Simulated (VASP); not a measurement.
# AlP in VASP: single point with PBE+D3(BJ)

Aim: the single point of AlP with PBE+D3(BJ).

Program: VASP 6.6.1. These are calculated values, not measurements. Logs are shortened: lines on timing, memory, paths and dates and some standing lists are left out, and cuts for length are marked.

## (1) The cell of the first run

The cell holds a slab with vacuum, 4 atoms: a = 3.926 Å, b = 3.926 Å, c = 17.518 Å, α = 90.00°, β = 90.00°, γ = 120.00°.

## (2) Single point, PBE+D3(BJ) (layers slid over each other)

INCAR

```
  ALGO = Normal
  DIPOL = 0.5 0.5 0.374
  EDIFF = 1E-6
  ENCUT = 400
  GGA = PE
  GGA_COMPAT = False
  IDIPOL = 3
  ISIF = 2
  ISMEAR = 0
  IVDW = 12
  LASPH = True
  LCHARG = False
  LDIPOL = True
  LREAL = False
  LWAVE = False
  NBANDS = 16
  NELM = 120
  NELMDL = -8
  PREC = Accurate
  SIGMA = 0.05
```

KPOINTS

```
k-points
0
Gamma
  9 9 1
```

POSCAR

```
AlP
1.0
    3.9263063743      0.0000000000      0.0000000000
   -1.9631531871      3.4002810632      0.0000000000
    0.0000000000      0.0000000000     17.5175104706
Al P
2 2
Direct
    0.3333333333      0.6666666667      0.2573856167
    0.3333333333      0.8333333333      0.4919369385
    0.6666666667      0.3333333333      0.2568858176
    0.6666666667      0.5000000000      0.4914371394
```

Potentials or basis: VASP PAW PBE potentials, release 64 (Al, P).

Run with:

```sh
cat potpaw_PBE.64/Al/POTCAR potpaw_PBE.64/P/POTCAR > POTCAR
mpirun -np 1 vasp_std > vasp.out
```

OUTCAR:

```text
EDIFF = 1E-6
   ENCUT = 400
   GGA = PE
   ISIF = 2
   ISMEAR = 0
   IVDW = 12
   LASPH = True
   LREAL = False
   NELM = 120
   NELMDL = -8
   PREC = Accurate
 IVDW          = 12

 ion  position               nearest neighbor table
   1  0.333  0.667  0.257-   3 2.27   3 2.27   3 2.27
   2  0.333  0.833  0.492-   4 2.27   4 2.27   4 2.27
   3  0.667  0.333  0.257-   1 2.27   1 2.27   1 2.27
   4  0.667  0.500  0.491-   2 2.27   2 2.27   2 2.27

  LATTYP: Found a hexagonal cell.
 ALAT       =     3.9263063743
 C/A-ratio  =     4.4615750277

  Lattice vectors:

 A1 = (   3.9263063743,   0.0000000000,   0.0000000000)
 A2 = (  -1.9631531871,   3.4002810632,   0.0000000000)
 A3 = (   0.0000000000,   0.0000000000,  17.5175104706)

Analysis of symmetry for initial positions (statically):
=====================================================================
 Subroutine PRICEL returns:
 Original cell was already a primitive cell.

 Routine SETGRP: Setting up the symmetry group for a
 hexagonal supercell.

 Subroutine GETGRP returns: Found  1 space group operations
 (whereof  1 operations were pure point group operations)
 out of a pool of 24 trial point group operations.

The static configuration has the point symmetry C_1 .

Analysis of symmetry for dynamics (positions and initial velocities):
=====================================================================
 Subroutine PRICEL returns:
 Original cell was already a primitive cell.

 Routine SETGRP: Setting up the symmetry group for a
 hexagonal supercell.

 Subroutine GETGRP returns: Found  1 space group operations
 (whereof  1 operations were pure point group operations)
 out of a pool of 24 trial point group operations.

The dynamic configuration has the point symmetry C_1 .

 Subroutine INISYM returns: Found  1 space group operations
 (whereof  1 operations are pure point group operations),
 and found     1 'primitive' translations

----------------------------------------------------------------------------------------

                                     Primitive cell

  volume of cell :     233.8683

  direct lattice vectors                    reciprocal lattice vectors
     3.926306374  0.000000000  0.000000000     0.254692300  0.147046668  0.000000000
    -1.963153187  3.400281063  0.000000000     0.000000000  0.294093336  0.000000000
     0.000000000  0.000000000 17.517510471     0.000000000  0.000000000  0.057085737

  length of vectors
     3.926306374  3.926306374 17.517510471     0.294093336  0.294093336  0.057085737

  position of ions in fractional coordinates (direct lattice)
     0.333333333  0.666666667  0.257385617
     0.333333333  0.833333333  0.491936938
     0.666666667  0.333333333  0.256885818
     0.666666667  0.500000000  0.491437139

  ion indices of the primitive-cell ions
   primitive index   ion index
                 1           1
                 2           2
                 3           3
                 4           4

----------------------------------------------------------------------------------------

 KPOINTS: k-points

Automatic generation of k-mesh.
 Grid dimensions read from file:
 generate k-points for:    9    9    1

 Generating k-lattice:

  Cartesian coordinates                     Fractional coordinates (reciprocal lattice)
     0.028299144  0.016338519  0.000000000     0.111111111  0.000000000  0.000000000
     0.000000000  0.032677037  0.000000000     0.000000000  0.111111111  0.000000000
     0.000000000  0.000000000  0.057085737     0.000000000  0.000000000  1.000000000

  Length of vectors
     0.032677037  0.032677037  0.057085737

  Shift w.r.t. Gamma in fractional coordinates (k-lattice)
     0.000000000  0.000000000  0.000000000

 Subroutine IBZKPT returns following result:
 ===========================================

 Found     41 irreducible k-points:

 Following reciprocal coordinates:
            Coordinates               Weight
  0.000000  0.000000  0.000000      1.000000
  0.111111  0.000000  0.000000      2.000000
  0.000000  0.111111  0.000000      2.000000
 -0.111111  0.111111  0.000000      2.000000
  0.222222 -0.000000  0.000000      2.000000
  0.000000  0.222222  0.000000      2.000000
[... 16 lines left out ...]
  0.333333  0.111111  0.000000      2.000000
 -0.111111  0.444444  0.000000      2.000000
 [... further k-points ...]
   k-points           NKPTS =     41   k-points in BZ     NKDIM =     41   number of bands    NBANDS=     16
   number of dos      NEDOS =    301   number of ions     NIONS =      4
   total plane-waves  NPLWV =  94080
   dimension x,y,z NGX =    28 NGY =   28 NGZ =  120
   dimension x,y,z NGXF=    56 NGYF=   56 NGZF=  240
   ions per type =               2   2
   NGX,Y,Z   is equivalent  to a cutoff of  11.86, 11.86, 11.39 a.u.
   NGXF,Y,Z  is equivalent  to a cutoff of  23.71, 23.71, 22.78 a.u.
 SYSTEM =  unknown system
   PREC   = accura    normal or accurate (medium, high low for compatibility)
   ISTART =      0    job   : 0-new  1-cont  2-samecut
   ICHARG =      2    charge: 1-file 2-atom 10-const
   ISPIN  =      1    spin polarized calculation?
   LNONCOLLINEAR =      F non collinear calculations
   LSORBIT =      F    spin-orbit coupling
   LASPH  =      T    aspherical Exc in radial PAW
   ENCUT  =  400.0 eV  29.40 Ry    5.42 a.u.   6.40  6.40 28.57*2*pi/ulx,y,z
   NELM   =    120;   NELMIN=  2; NELMDL= -8     # of ELM steps
   EDIFF  = 0.1E-05   stopping-criterion for ELM
   LREAL  =      F    real-space projection
   EDIFFG = 0.1E-04   stopping-criterion for IOM
   NSW    =      0    number of steps for IOM
   IBRION =     -1    ionic relax: 0-MD 1-quasi-New 2-CG
   NFREE  =      0    steps in history (QN), initial steepest desc. (CG)
   ISIF   =      2    stress and relaxation
   ISYM   =      2    0-nonsym 1-usesym 2-fastsym
   POTIM  = 0.5000    time-step for ionic-motion
   TEBEG  =    0.0;   TEEND  =   0.0 temperature during run
   PSTRESS=    0.0 pullay stress
   NELECT =      16.0000    total number of electrons
   NUPDOWN=      -1.0000    fix difference up-down
   EMIN   =  10.00;   EMAX   =-10.00  energy-range for DOS
   EFERMI =   0.00;   METHOD = LEGACY
   ISMEAR =     0;   SIGMA  =   0.05  broadening in eV -4-tet -1-fermi 0-gaus
   EFERMI_NEDOS =   21; number of points for ismear=-14 and -15
   IALGO  =     38    algorithm
   IMIX   =      4    mixing-type and parameters
     AMIX     =   0.40;   BMIX     =  1.00
     AMIX_MAG =   1.60;   BMIX_MAG =  1.00
  volume/ion in A,a.u.               =      58.47       394.56
  Fermi-wavevector in a.u.,A,eV,Ry     =   0.669562  1.265289  6.099679  0.448314
  Thomas-Fermi vector in A             =   1.744815
   LORBIT       =      0    0 simple, 1 ext, 2 COOP (PROOUT), +10 PAW based schemes
   GGA     = PE    functional components
   LHFCALC =     F    Hartree Fock is set to
   AEXX    =    0.0000 exact exchange contribution
   IVDW    =    12    specifies the selected vdW correction
   LEPSILON=     F    determine dielectric tensor
   LRPA    =     F    only Hartree local field effects (RPA)
 non-spin polarized calculation
 Gauss-broadening in eV      SIGMA  =   0.05
  energy-cutoff  :      400.00
  volume of cell :      233.87
 maximum number of plane-waves:      4281
 NGX is ok and might be reduce to    28
   NGX = 13   NGY = 13   NGZ = 57

 number of electron      15.9999999 magnetization

 dipolmoment           0.000000      0.000000     -0.003333 electrons x Angstroem

 Free energy of the ion-electron system (eV)
  ---------------------------------------------------
  ext. energy  EPLUGINS =         0.00000000
  ---------------------------------------------------
  free energy    TOTEN  =       -18.61080950 eV

  energy without entropy =      -18.61080950  energy(sigma->0) =      -18.61080950

 E-fermi :  -1.3298     XC(G=0):  -4.1877

 val. band max:       -1.5675739667   @ k =   0.3333   0.3333   0.0000
 cond. band min:       0.1119821415   @ k =   0.4444   0.1111   0.0000
 fundamental gap:      1.6795561082
 Fermi energy:        -1.3297603999

 k-point     1 :       0.0000    0.0000    0.0000
  band No.  band energies     occupation
      1     -12.5668      2.00000
      2     -12.4322      2.00000
      3      -4.3208      2.00000
      4      -3.2659      2.00000
      5      -2.8517      2.00000
      6      -2.8394      2.00000
[... 8 lines left out ...]
     15       2.7571      0.00000
     16       3.0785      0.00000

 k-point     2 :       0.1111    0.0000    0.0000
  band No.  band energies     occupation
      1     -12.4552      2.00000
      2     -12.3222      2.00000
      3      -4.2018      2.00000
      4      -3.6336      2.00000
      5      -3.5464      2.00000
      6      -3.1394      2.00000
[... 8 lines left out ...]
     15       3.1559      0.00000
     16       3.2554      0.00000

 k-point     3 :       0.0000    0.1111    0.0000
  band No.  band energies     occupation
      1     -12.4551      2.00000
      2     -12.3223      2.00000
      3      -4.2016      2.00000
      4      -3.6344      2.00000
      5      -3.5434      2.00000
      6      -3.1370      2.00000
[... 8 lines left out ...]
     15       3.1741      0.00000
     16       3.2405      0.00000

 k-point     4 :      -0.1111    0.1111    0.0000
  band No.  band energies     occupation
      1     -12.4551      2.00000
      2     -12.3223      2.00000
      3      -4.2015      2.00000
      4      -3.6349      2.00000
      5      -3.5432      2.00000
      6      -3.1369      2.00000
[... 8 lines left out ...]
     15       3.1755      0.00000
     16       3.2390      0.00000
[... 324 lines left out ...]
 k-point    22 :       0.3333   -0.1111    0.0000
  band No.  band energies     occupation
      1     -11.8513      2.00000
      2     -11.7296      2.00000
      3      -5.7900      2.00000
      4      -5.6377      2.00000
      5      -3.8623      2.00000
      6      -3.7828      2.00000
[... 8 lines left out ...]
     15       3.9263      0.00000
     16       4.3888      0.00000

 k-point    23 :       0.3333    0.1111    0.0000
  band No.  band energies     occupation
      1     -11.4101      2.00000
      2     -11.3000      2.00000
      3      -6.7928      2.00000
      4      -6.6202      2.00000
      5      -4.2148      2.00000
      6      -4.1245      2.00000
[... 8 lines left out ...]
     15       5.0180      0.00000
     16       5.2591      0.00000

 k-point    24 :      -0.1111    0.4444    0.0000
  band No.  band energies     occupation
      1     -11.4076      2.00000
      2     -11.3034      2.00000
      3      -6.7843      2.00000
      4      -6.6251      2.00000
      5      -4.2228      2.00000
      6      -4.1182      2.00000
[... 8 lines left out ...]
     15       5.0221      0.00000
     16       5.2933      0.00000

 [... further k-points ...]

------------------------ aborting loop because EDIFF is reached ----------------------------------------

 vacuum level on the upper side and lower side of the slab       (xc-potential included)        -0.153        -0.102

 Edisp (eV)   -0.67341

 E8    (eV) :    -0.2859

  FORCE on cell =-STRESS in cart. coord.  units (eV):
  Direction    XX          YY          ZZ          XY          YZ          ZX
  --------------------------------------------------------------------------------------
  -------------------------------------------------------------------------------------
  Total      -0.28887    -0.24710     0.10339    -0.03440     0.30993    -0.17960
  in kB      -1.97897    -1.69285     0.70829    -0.23570     2.12328    -1.23040
  external pressure =       -0.99 kB  Pullay stress =        0.00 kB

 VOLUME and BASIS-vectors are now :
 -----------------------------------------------------------------------------
  energy-cutoff  :      400.00
  volume of cell :      233.87
      direct lattice vectors                 reciprocal lattice vectors
     3.926306374  0.000000000  0.000000000     0.254692300  0.147046668  0.000000000
    -1.963153187  3.400281063  0.000000000     0.000000000  0.294093336  0.000000000
     0.000000000  0.000000000 17.517510471     0.000000000  0.000000000  0.057085737

 POSITION                                       TOTAL-FORCE (eV/Angst)
 -----------------------------------------------------------------------------------
     -0.00000      2.26685      4.50876         0.003108      0.015558      0.006762
     -0.32719      2.83357      8.61751         0.015155     -0.005373     -0.007126
      1.96315      1.13343      4.50000         0.040674     -0.090891     -0.036953
      1.63596      1.70014      8.60876        -0.058936      0.080705      0.037317
 -----------------------------------------------------------------------------------
    total drift:                               -0.000126      0.000012     -0.000174

  FREE ENERGIE OF THE ION-ELECTRON SYSTEM (eV)
  ---------------------------------------------------
  free  energy   TOTEN  =       -19.2842207556 eV

  energy  without entropy=      -19.2842207556  energy(sigma->0) =      -19.28422076

 vacuum level on the upper side and lower side of the slab         3.356         3.407
```

It took 3.1 min on 1 thread of Intel Xeon 8481C, shared host; peak memory 0.33 GiB.

What came out:

- Free energy: -19.2842 eV
- Largest force: 0.107 eV/Å
- Band gap on the k mesh: 1.68 eV (least direct gap 1.72 eV)
- Dispersion energy per atom: -0.168 eV

Forces in eV/Å, atoms in the order of the input:
```
Al   0.003  0.016  0.007
Al   0.015 -0.005 -0.007
P    0.041 -0.091 -0.037
P   -0.059  0.081  0.037
```

Caveat: the cell differs from its parent crystal (layers slid over each other).
